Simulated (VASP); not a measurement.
# GaSbH2 in VASP: notebook

Runs on GaSbH2. Level: PBE+D3(BJ). Tasks: single point.

All numbers are computed with VASP 6.6.1; they aren't measurements. Logs are shortened: lines on timing, memory, paths and dates and some standing lists are left out, and cuts for length are marked.

## (1) The cell of the first run

The cell holds a slab with vacuum, 4 atoms: a = 4.349 Å, b = 4.349 Å, c = 18.705 Å, α = 90.00°, β = 90.00°, γ = 120.00°.

## (2) Single point, PBE+D3(BJ)

The input, INCAR:

```
SYSTEM = GaSbH2
PREC = Accurate
ENCUT = 400
EDIFF = 1E-6
ISMEAR = 0
SIGMA = 0.05
LREAL = .FALSE.
LASPH = .TRUE.
NELM = 120
ALGO = Normal
ISIF = 2
LWAVE = .FALSE.
LCHARG = .FALSE.
LDIPOL = .TRUE.
IDIPOL = 3
DIPOL = 0.5 0.5 0.288
GGA = PE
IVDW = 12
NBANDS = 18
GGA_COMPAT = .FALSE.
NELMDL = -8
```

The input, KPOINTS:

```
Automatic mesh
0
G
  6 6 1
  0 0 0
```

The input, POSCAR:

```
GaSbH2
1.0
    4.3491655207      0.0000000000      0.0000000000
   -2.1745827604      3.7664878262      0.0000000000
    0.0000000000      0.0000000000     18.7051453226
Ga Sb H
1 1 2
Direct
    0.3333333333      0.6666666667      0.2515428371
    0.6666666667      0.3333333333      0.2138449037
    0.0995622493      0.5497815216      0.3440307579
   -0.0995622493      0.4502184784      0.3440307579
```

Potentials or basis: VASP PAW PBE potentials, release 64 (Ga_d, Sb, H).

Started as:

```console
> cat potpaw_PBE.64/Ga_d/POTCAR potpaw_PBE.64/Sb/POTCAR potpaw_PBE.64/H/POTCAR > POTCAR
> mpirun -np 1 vasp_std > vasp.out
```

OUTCAR:

```text
SYSTEM = GaSbH2
   PREC = Accurate
   ENCUT = 400
   EDIFF = 1E-6
   ISMEAR = 0
   LREAL = .FALSE.
   LASPH = .TRUE.
   NELM = 120
   ISIF = 2
   GGA = PE
   IVDW = 12
   NELMDL = -8
 IVDW          = 12

 ion  position               nearest neighbor table
   1  0.333  0.667  0.252-   2 2.61   2 2.61   2 2.61
   2  0.667  0.333  0.214-   1 2.61   1 2.61   1 2.61
   3  0.100  0.550  0.344-   4 0.75
   4  0.900  0.450  0.344-   3 0.75

  LATTYP: Found a hexagonal cell.
 ALAT       =     4.3491655207
 C/A-ratio  =     4.3008584598

  Lattice vectors:

 A1 = (   4.3491655207,   0.0000000000,   0.0000000000)
 A2 = (  -2.1745827604,   3.7664878262,   0.0000000000)
 A3 = (   0.0000000000,   0.0000000000,  18.7051453226)

Analysis of symmetry for initial positions (statically):
=====================================================================
 Subroutine PRICEL returns:
 Original cell was already a primitive cell.

 Routine SETGRP: Setting up the symmetry group for a
 hexagonal supercell.

 Subroutine GETGRP returns: Found  2 space group operations
 (whereof  2 operations were pure point group operations)
 out of a pool of 24 trial point group operations.

The static configuration has the point symmetry C_1h.

Analysis of symmetry for dynamics (positions and initial velocities):
=====================================================================
 Subroutine PRICEL returns:
 Original cell was already a primitive cell.

 Routine SETGRP: Setting up the symmetry group for a
 hexagonal supercell.

 Subroutine GETGRP returns: Found  2 space group operations
 (whereof  2 operations were pure point group operations)
 out of a pool of 24 trial point group operations.

The dynamic configuration has the point symmetry C_1h.

 Subroutine INISYM returns: Found  2 space group operations
 (whereof  2 operations are pure point group operations),
 and found     1 'primitive' translations

----------------------------------------------------------------------------------------

                                     Primitive cell

  volume of cell :     306.4105

  direct lattice vectors                    reciprocal lattice vectors
     4.349165521  0.000000000  0.000000000     0.229929166  0.132749666  0.000000000
    -2.174582760  3.766487826  0.000000000     0.000000000  0.265499332  0.000000000
     0.000000000  0.000000000 18.705145323     0.000000000  0.000000000  0.053461226

  length of vectors
     4.349165521  4.349165521 18.705145323     0.265499332  0.265499332  0.053461226

  position of ions in fractional coordinates (direct lattice)
     0.333333333  0.666666667  0.251542837
     0.666666667  0.333333333  0.213844904
     0.099562249  0.549781522  0.344030758
     0.900437751  0.450218478  0.344030758

  ion indices of the primitive-cell ions
   primitive index   ion index
                 1           1
                 2           2
                 3           3
                 4           4

----------------------------------------------------------------------------------------

 KPOINTS: Automatic mesh

Automatic generation of k-mesh.
 Grid dimensions read from file:
 generate k-points for:    6    6    1

 Generating k-lattice:

  Cartesian coordinates                     Fractional coordinates (reciprocal lattice)
     0.038321528  0.022124944  0.000000000     0.166666667  0.000000000  0.000000000
     0.000000000  0.044249889  0.000000000     0.000000000  0.166666667  0.000000000
     0.000000000  0.000000000  0.053461226     0.000000000  0.000000000  1.000000000

  Length of vectors
     0.044249889  0.044249889  0.053461226

  Shift w.r.t. Gamma in fractional coordinates (k-lattice)
     0.000000000  0.000000000  0.000000000

 Subroutine IBZKPT returns following result:
 ===========================================

 Found     13 irreducible k-points:

 Following reciprocal coordinates:
            Coordinates               Weight
  0.000000  0.000000  0.000000      1.000000
  0.166667  0.000000  0.000000      2.000000
  0.000000  0.166667  0.000000      4.000000
  0.333333  0.000000  0.000000      2.000000
  0.000000  0.333333  0.000000      4.000000
  0.500000 -0.000000  0.000000      1.000000
  0.000000  0.500000  0.000000      2.000000
  0.166667  0.166667  0.000000      4.000000
 -0.166667  0.333333  0.000000      2.000000
  0.333333  0.166667  0.000000      4.000000
 -0.166667  0.500000  0.000000      4.000000
  0.500000  0.333333  0.000000      4.000000
  0.333333  0.333333  0.000000      2.000000
   k-points           NKPTS =     13   k-points in BZ     NKDIM =     13   number of bands    NBANDS=     18
   number of dos      NEDOS =    301   number of ions     NIONS =      4
   total plane-waves  NPLWV =  98784
   dimension x,y,z NGX =    28 NGY =   28 NGZ =  126
   dimension x,y,z NGXF=    56 NGYF=   56 NGZF=  252
   ions per type =               1   1   2
   NGX,Y,Z   is equivalent  to a cutoff of  10.70, 10.70, 11.20 a.u.
   NGXF,Y,Z  is equivalent  to a cutoff of  21.41, 21.41, 22.40 a.u.
 SYSTEM =  GaSbH2
   PREC   = accura    normal or accurate (medium, high low for compatibility)
   ISTART =      0    job   : 0-new  1-cont  2-samecut
   ICHARG =      2    charge: 1-file 2-atom 10-const
   ISPIN  =      1    spin polarized calculation?
   LNONCOLLINEAR =      F non collinear calculations
   LSORBIT =      F    spin-orbit coupling
   LASPH  =      T    aspherical Exc in radial PAW
   ENCUT  =  400.0 eV  29.40 Ry    5.42 a.u.   7.09  7.09 30.50*2*pi/ulx,y,z
   NELM   =    120;   NELMIN=  2; NELMDL= -8     # of ELM steps
   EDIFF  = 0.1E-05   stopping-criterion for ELM
   LREAL  =      F    real-space projection
   EDIFFG = 0.1E-04   stopping-criterion for IOM
   NSW    =      0    number of steps for IOM
   IBRION =     -1    ionic relax: 0-MD 1-quasi-New 2-CG
   NFREE  =      0    steps in history (QN), initial steepest desc. (CG)
   ISIF   =      2    stress and relaxation
   ISYM   =      2    0-nonsym 1-usesym 2-fastsym
   POTIM  = 0.5000    time-step for ionic-motion
   TEBEG  =    0.0;   TEEND  =   0.0 temperature during run
   PSTRESS=    0.0 pullay stress
   NELECT =      20.0000    total number of electrons
   NUPDOWN=      -1.0000    fix difference up-down
   EMIN   =  10.00;   EMAX   =-10.00  energy-range for DOS
   EFERMI =   0.00;   METHOD = LEGACY
   ISMEAR =     0;   SIGMA  =   0.05  broadening in eV -4-tet -1-fermi 0-gaus
   EFERMI_NEDOS =   21; number of points for ismear=-14 and -15
   IALGO  =     38    algorithm
   IMIX   =      4    mixing-type and parameters
     AMIX     =   0.40;   BMIX     =  1.00
     AMIX_MAG =   1.60;   BMIX_MAG =  1.00
  volume/ion in A,a.u.               =      76.60       516.94
  Fermi-wavevector in a.u.,A,eV,Ry     =   0.659149  1.245611  5.911425  0.434477
  Thomas-Fermi vector in A             =   1.731194
   LORBIT       =      0    0 simple, 1 ext, 2 COOP (PROOUT), +10 PAW based schemes
   GGA     = PE    functional components
   LHFCALC =     F    Hartree Fock is set to
   AEXX    =    0.0000 exact exchange contribution
   IVDW    =    12    specifies the selected vdW correction
   LEPSILON=     F    determine dielectric tensor
   LRPA    =     F    only Hartree local field effects (RPA)
 non-spin polarized calculation
 Gauss-broadening in eV      SIGMA  =   0.05
  energy-cutoff  :      400.00
  volume of cell :      306.41
 maximum number of plane-waves:      5595
   NGX = 15   NGY = 15   NGZ = 61

 dipolmoment           0.000000      0.000000      0.000011 electrons x Angstroem

 number of electron      19.9999994 magnetization

 dipolmoment           0.000000      0.000000     -0.117024 electrons x Angstroem

 Free energy of the ion-electron system (eV)
  ---------------------------------------------------
  ext. energy  EPLUGINS =         0.00000000
  ---------------------------------------------------
  free energy    TOTEN  =       -12.47663646 eV

  energy without entropy =      -12.47663646  energy(sigma->0) =      -12.47663646

 E-fermi :  -2.5742     XC(G=0):  -2.6556

 val. band max:       -2.8046540903   @ k =  -0.1667   0.5000   0.0000
 cond. band min:      -2.2884173851   @ k =   0.0000   0.0000   0.0000
 fundamental gap:      0.5162367053
 Fermi energy:        -2.5742225530

 k-point     1 :       0.0000    0.0000    0.0000
  band No.  band energies     occupation
      1     -17.6151      2.00000
      2     -17.5498      2.00000
      3     -17.5396      2.00000
      4     -17.4662      2.00000
      5     -17.4382      2.00000
      6     -13.2391      2.00000
[... 10 lines left out ...]
     17       2.1881      0.00000
     18       3.2826      0.00000

 k-point     2 :       0.1667    0.0000    0.0000
  band No.  band energies     occupation
      1     -17.6125      2.00000
      2     -17.5488      2.00000
      3     -17.5399      2.00000
      4     -17.4714      2.00000
      5     -17.4351      2.00000
      6     -12.9928      2.00000
[... 10 lines left out ...]
     17       2.6940      0.00000
     18       3.5515      0.00000

 k-point     3 :       0.0000    0.1667    0.0000
  band No.  band energies     occupation
      1     -17.6124      2.00000
      2     -17.5538      2.00000
      3     -17.5386      2.00000
      4     -17.4640      2.00000
      5     -17.4386      2.00000
      6     -13.0137      2.00000
[... 10 lines left out ...]
     17       2.5132      0.00000
     18       3.5154      0.00000

 k-point     4 :       0.3333    0.0000    0.0000
  band No.  band energies     occupation
      1     -17.6081      2.00000
      2     -17.5469      2.00000
      3     -17.5390      2.00000
      4     -17.4825      2.00000
      5     -17.4285      2.00000
      6     -12.2984      2.00000
[... 144 lines left out ...]
      4     -17.4621      2.00000
      5     -17.4353      2.00000
      6     -12.0189      2.00000
[... 10 lines left out ...]
     17       3.8996      0.00000
     18       4.2187      0.00000

 k-point    12 :       0.5000    0.3333    0.0000
  band No.  band energies     occupation
      1     -17.6043      2.00000
      2     -17.5625      2.00000
      3     -17.5355      2.00000
      4     -17.4681      2.00000
      5     -17.4326      2.00000
      6     -11.9483      2.00000
[... 10 lines left out ...]
     17       3.8790      0.00000
     18       4.5845      0.00000

 k-point    13 :       0.3333    0.3333    0.0000
  band No.  band energies     occupation
      1     -17.6027      2.00000
      2     -17.5629      2.00000
      3     -17.5346      2.00000
      4     -17.4716      2.00000
      5     -17.4307      2.00000
      6     -11.6051      2.00000
[... 10 lines left out ...]
     17       4.2726      0.00000
     18       4.6272      0.00000

------------------------ aborting loop because EDIFF is reached ----------------------------------------

 vacuum level on the upper side and lower side of the slab       (xc-potential included)        -0.764         0.470

 Edisp (eV)   -0.37733

 E8    (eV) :    -0.1715

  FORCE on cell =-STRESS in cart. coord.  units (eV):
  Direction    XX          YY          ZZ          XY          YZ          ZX
  --------------------------------------------------------------------------------------
  -------------------------------------------------------------------------------------
  Total       0.74637     0.08592     3.65847     0.57197     0.44457     0.77003
  in kB       3.90265     0.44925    19.12960     2.99073     2.32461     4.02636
  external pressure =        7.83 kB  Pullay stress =        0.00 kB

 VOLUME and BASIS-vectors are now :
 -----------------------------------------------------------------------------
  energy-cutoff  :      400.00
  volume of cell :      306.41
      direct lattice vectors                 reciprocal lattice vectors
     4.349165521  0.000000000  0.000000000     0.229929166  0.132749666  0.000000000
    -2.174582760  3.766487826  0.000000000     0.000000000  0.265499332  0.000000000
     0.000000000  0.000000000 18.705145323     0.000000000  0.000000000  0.053461226

 POSITION                                       TOTAL-FORCE (eV/Angst)
 -----------------------------------------------------------------------------------
     -0.00000      2.51099      4.70515         0.462633      0.267101     -0.725138
      2.17458      1.25550      4.00000        -0.644824     -0.372289     -1.058608
     -0.76253      2.07075      6.43515         0.493290      0.284801      1.282496
      2.93712      1.69574      6.43515        -0.311099     -0.179613      0.501250
 -----------------------------------------------------------------------------------
    total drift:                               -0.000051     -0.000055      0.000311

  FREE ENERGIE OF THE ION-ELECTRON SYSTEM (eV)
  ---------------------------------------------------
  free  energy   TOTEN  =       -12.8539708777 eV

  energy  without entropy=      -12.8539708777  energy(sigma->0) =      -12.85397088

 vacuum level on the upper side and lower side of the slab         1.139         2.409
```

Run time: 72 s. Hardware: 1 thread of Intel Xeon 8481C, shared host; peak memory 0.32 GiB.

Results:

```
Free energy                : -12.8540 eV
Largest force              : 1.403 eV/Å
Band gap on the k mesh     : 0.52 eV (least direct gap 0.56 eV)
Dispersion energy per atom : -0.094 eV
```

Forces on the atoms (eV/Å):
```
Ga   0.463  0.267 -0.725
Sb  -0.645 -0.372 -1.059
H    0.493  0.285  1.282
H   -0.311 -0.180  0.501
```

Levels at points of the mesh, in eV from the valence-band top:
```tsv
k point	band 7	band 8	band 9	band 10	band 11	band 12	band 13	band 14
(0.00, 0.00, 0.00)	-7.43	-1.72	-0.13	-0.05	0.52	3.44	3.87	3.94
(0.50, 0.00, 0.00)	-8.09	-4.98	-1.51	-1.07	1.65	2.26	4.70	6.07
(0.00, 0.50, 0.00)	-7.32	-5.51	-1.45	-0.06	0.73	2.14	5.24	5.62
```

Caveat: spin-orbit coupling is left out, which moves the levels of the heavy elements.

## (3) Single point, PBE+D3(BJ)

The input, INCAR:

```
  ALGO = Normal
  DIPOL = 0.5 0.5 0.297
  EDIFF = 1E-6
  ENCUT = 400
  GGA = PE
  GGA_COMPAT = F
  IDIPOL = 3
  ISIF = 2
  ISMEAR = 0
  IVDW = 12
  LASPH = T
  LCHARG = F
  LDIPOL = T
  LREAL = F
  LWAVE = F
  NBANDS = 18
  NELM = 120
  NELMDL = -8
  PREC = Accurate
  SIGMA = 0.05
```

The input, KPOINTS:

```
k-points
0
Gamma
  6 6 1
```

POSCAR, as its differences from that of step 2:

```diff
@@ -10,3 +10,3 @@
     0.6666666667      0.3333333333      0.2138449037
-    0.0995622493      0.5497815216      0.3440307579
-   -0.0995622493      0.4502184784      0.3440307579
+    0.0862872827      0.5431439854      0.3611383502
+   -0.0862872827      0.4568560146      0.3611383502
```

Potentials or basis: VASP PAW PBE potentials, release 64 (Ga_d, Sb, H).

Started as:

```console
> cat potpaw_PBE.64/Ga_d/POTCAR potpaw_PBE.64/Sb/POTCAR potpaw_PBE.64/H/POTCAR > POTCAR
> mpirun -np 1 vasp_std > vasp.out
```

Run time: 1.9 min. Hardware: 1 thread of Intel Xeon 8481C, shared host; peak memory 0.32 GiB.

Results (log left out):

```
Free energy                : -13.0578 eV
Largest force              : 4.972 eV/Å
Band gap on the k mesh     : 0.81 eV
Dispersion energy per atom : -0.092 eV
```

Forces in eV/Å, atoms in the order of the input:
```
Ga   0.231  0.134 -0.444
Sb  -0.305 -0.176 -0.552
H    4.268  2.464  0.654
H   -4.194 -2.421  0.343
```

Levels at points of the mesh, in eV from the valence-band top:
| k point | band 8 | band 9 | band 10 | band 11 | band 12 | band 13 |
| --- | --- | --- | --- | --- | --- | --- |
| (0.00, 0.00, 0.00) | -2.03 | -0.02 | 0.00 | 0.81 | 3.65 | 3.90 |
| (0.50, 0.00, 0.00) | -5.34 | -1.37 | -0.78 | 1.54 | 2.29 | 4.60 |
| (0.00, 0.50, 0.00) | -5.60 | -1.35 | -0.26 | 1.04 | 2.22 | 5.17 |

Caveat: spin-orbit coupling is left out, which moves the levels of the heavy elements.

## (4) Single point, PBE+D3(BJ)

The input, INCAR:

```
PREC = Accurate ; ENCUT = 400
EDIFF = 1E-6 ; ISMEAR = 0
SIGMA = 0.05 ; LREAL = False
LASPH = True ; NELM = 120
ALGO = Normal ; ISIF = 2
LWAVE = False ; LCHARG = False
LDIPOL = True ; IDIPOL = 3
DIPOL = 0.5 0.5 0.280 ; GGA = PE
IVDW = 12 ; NBANDS = 18
GGA_COMPAT = False ; NELMDL = -8
```

The input, KPOINTS:

```
regular mesh
0
Gamma
  6 6 1
```

POSCAR, as its differences from that of step 3:

```diff
@@ -10,3 +10,3 @@
     0.6666666667      0.3333333333      0.2138449037
-    0.0862872827      0.5431439854      0.3611383502
-   -0.0862872827      0.4568560146      0.3611383502
+    0.1535913633      0.5767962941      0.3269231656
+   -0.1535913633      0.4232037059      0.3269231656
```

Started as:

```console
> cat potpaw_PBE.64/Ga_d/POTCAR potpaw_PBE.64/Sb/POTCAR potpaw_PBE.64/H/POTCAR > POTCAR
> mpirun -np 1 vasp_std > vasp.out
```

Wall time 74 s (1 thread of Intel Xeon 8481C, shared host); peak memory 0.32 GiB.

Results (log left out):

| Property | Result |
| --- | --- |
| Free energy | -11.8676 eV |
| Largest force | 2.100 eV/Å |
| Band gap on the k mesh | 0.16 eV (least direct gap 0.48 eV) |
| Dispersion energy per atom | -0.102 eV |

Forces in eV/Å, atoms in the order of the input:
```
Ga   0.885  0.511 -0.563
Sb  -1.051 -0.607 -0.363
H   -0.429 -0.248  2.041
H    0.596  0.344 -1.116
```

Levels at points of the mesh, in eV from the valence-band top:
| k point | band 7 | band 8 | band 9 | band 10 | band 11 | band 12 | band 13 | band 14 |
| --- | --- | --- | --- | --- | --- | --- | --- | --- |
| (0.00, 0.00, 0.00) | -6.40 | -1.40 | -0.65 | -0.47 | 0.16 | 3.05 | 3.55 | 3.60 |
| (0.50, 0.00, 0.00) | -7.93 | -3.93 | -1.94 | -1.85 | 1.53 | 2.23 | 4.84 | 6.03 |
| (0.00, 0.50, 0.00) | -7.02 | -4.88 | -1.75 | -0.75 | 0.63 | 2.31 | 4.55 | 5.64 |

Caveat: spin-orbit coupling is left out, which moves the levels of the heavy elements.

## (5) Single point, PBE+D3(BJ)

INCAR, as its differences from that of step 4:

```diff
@@ -7,3 +7,3 @@
 LDIPOL = True ; IDIPOL = 3
-DIPOL = 0.5 0.5 0.280 ; GGA = PE
+DIPOL = 0.5 0.5 0.263 ; GGA = PE
 IVDW = 12 ; NBANDS = 18
```

KPOINTS is that of step 4.

POSCAR, as its differences from that of step 4:

```diff
@@ -10,3 +10,3 @@
     0.6666666667      0.3333333333      0.2138449037
-    0.1535913633      0.5767962941      0.3269231656
-   -0.1535913633      0.4232037059      0.3269231656
+    0.0995622493      0.5497815216      0.2927079810
+   -0.0995622493      0.4502184784      0.2927079810
```

Started as:

```console
> cat potpaw_PBE.64/Ga_d/POTCAR potpaw_PBE.64/Sb/POTCAR potpaw_PBE.64/H/POTCAR > POTCAR
> mpirun -np 1 vasp_std > vasp.out
```

Run time: 78 s. Hardware: 1 thread of Intel Xeon (Emerald Rapids), shared host; peak memory 0.32 GiB.

The run converged. Its results:

* Free energy: -8.0214 eV
* Largest force: 15.133 eV/Å
* Band gap on the k mesh: 0.36 eV
* Dispersion energy per atom: -0.100 eV

Forces in eV/Å, atoms in the order of the input:
```
Ga  10.478  6.049 -9.090
Sb  -3.300 -1.906 -3.615
H   -2.952 -1.705 10.914
H   -4.225 -2.439  1.791
```

Levels at points of the mesh, in eV from the valence-band top:
| k point | band 8 | band 9 | band 10 | band 11 | band 12 | band 13 |
| --- | --- | --- | --- | --- | --- | --- |
| (0.00, 0.00, 0.00) | -2.56 | -1.53 | -0.88 | 0.93 | 2.36 | 2.63 |
| (0.50, 0.00, 0.00) | -3.82 | -2.42 | -2.04 | 1.11 | 3.80 | 5.12 |
| (0.00, 0.50, 0.00) | -5.58 | -2.10 | -1.15 | 0.53 | 2.88 | 4.54 |

Caveat: spin-orbit coupling is left out, which moves the levels of the heavy elements.

[end of part 1 of 2]
